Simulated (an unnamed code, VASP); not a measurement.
Two plane-wave programs on LiW16

```
W Li
1.0
     6.32000    0.00000    0.00000
     0.00000    6.32000    0.00000
     0.00000    0.00000    6.32000
W Li
16 1
Direct
  0.99586 0.00070 0.01123
  0.50396 0.00070 0.01123
  0.98910 0.50068 0.01798
  0.99593 0.00069 0.50318
  0.24991 0.24955 0.25717
  0.51071 0.50069 0.01797
  0.50389 0.00069 0.50318
  0.74991 0.24868 0.25720
  0.98909 0.50069 0.49637
  0.24991 0.75182 0.25716
  0.24989 0.30703 0.75714
  0.51072 0.50069 0.49637
  0.74990 0.75270 0.25721
  0.74991 0.24955 0.75718
  0.24988 0.69432 0.75720
  0.74991 0.75183 0.75717
  0.24992 0.00067 0.75734
```

Alike in both runs: functional PBE; k mesh 3 × 3 × 3; occupations fermi-dirac, width 0.05 eV; no spin polarisation.

The unnamed code relaxed the structure, and its values are those at the end. VASP's run is a single point on that final structure, the one shown.

|  | VASP | unnamed code |
| --- | --- | --- |
| version | VASP 6.6.1 | unnamed code |
| potentials or method | VASP PAW PBE potentials, release 64 (W_sv, Li_sv) | scalar-relativistic, plane waves, PAW |
| plane-wave cutoff (eV) | 520 | 420 |
| valence electrons in the cell | 227 | 227 |

```csv
,VASP,unnamed code,unnamed code less VASP
rms of the force components (eV/Å),0.014,0.002,-0.0128
```

Neither program's run includes spin-orbit coupling. Noted on VASP's run: the cutoff is under 1.25 times that of the potentials, so the pressure is a little rough.

How long it took:

|  | unnamed code | VASP |
| --- | --- | --- |
| wall time | 52 s | not given |
| run on | 4 threads | 1 core |
| processor | AMD EPYC 9R14 (Zen 4) | Intel Xeon 8259CL |
| launch command | `dft run input.yaml --threads 4 --pin off --max-ram 10240MiB --backend cpu --events-out ev --progress --plain --runs-dir out` | `mpirun -np 1 vasp_std > vasp.out` |

Each time is that of a single run on a host shared with other jobs, which can slow it. The unnamed code's time covers its whole relaxation, of 9 steps. The unnamed code was a development build. These times show the scale of the cost.
